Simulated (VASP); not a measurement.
Wanted: the native input for a VASP 6.6.1 run.

* Task: single point
* Functional: PBE
* Potentials or basis: VASP PAW PBE potentials, release 64 (Nb_sv, C)
* Cutoff: 600 eV
* k mesh: 10 × 10 × 10
* Occupations: gaussian, width 0.021 eV
* Spin: no spin polarisation
* Dipole correction: no
* Further INCAR settings: ALGO = Normal; EDIFF = 1e-06; NBANDS = 16

The structure of NbC lies in POSCAR:

```
NbC
1.0
    0.0000000000      2.2345500000      2.2345500000
    2.2345500000      0.0000000000      2.2345500000
    2.2345500000      2.2345500000      0.0000000000
Nb C
1 1
Direct
    0.0000000000      0.0000000000      0.0000000000
    0.5000000000      0.5000000000      0.5000000000
```

The input as run:

INCAR

```
PREC     = Accurate       # precision mode
ENCUT    = 600            # plane-wave cutoff, eV
EDIFF    = 1E-6           # SCF threshold, eV
ISMEAR   = 0              # smearing method
SIGMA    = 0.020999999999999998 # smearing width, eV
LREAL    = False          # projectors in reciprocal space
LASPH    = True           # aspherical terms in the spheres
NELM     = 120            # most SCF steps
ALGO     = Normal         # electronic algorithm
ISIF     = 2              # what is computed and relaxed
LWAVE    = False          # write WAVECAR
LCHARG   = False          # write CHGCAR
GGA      = PE             # functional
NBANDS   = 16             # bands
GGA_COMPAT= False
```

KPOINTS

```
Automatic mesh
0
Gamma
  10 10 10
```

Potentials or basis: VASP PAW PBE potentials, release 64 (Nb_sv, C).

Run with:

```console
$ cat potpaw_PBE.64/Nb_sv/POTCAR potpaw_PBE.64/C/POTCAR > POTCAR
$ mpirun -np 1 vasp_std > vasp.out
```

It gave:

```json
{
  "Pressure": "2.5 GPa",
  "Band gap on the k mesh": "zero (an odd number of electrons rules out a gap without spin polarisation)"
}
```

It took 20 s on 1 thread of Intel(R) Xeon(R) Platinum 8259CL CPU @ 2.50GHz (Skylake/Cascade Lake) (shared host), peak memory 0.16 GiB.
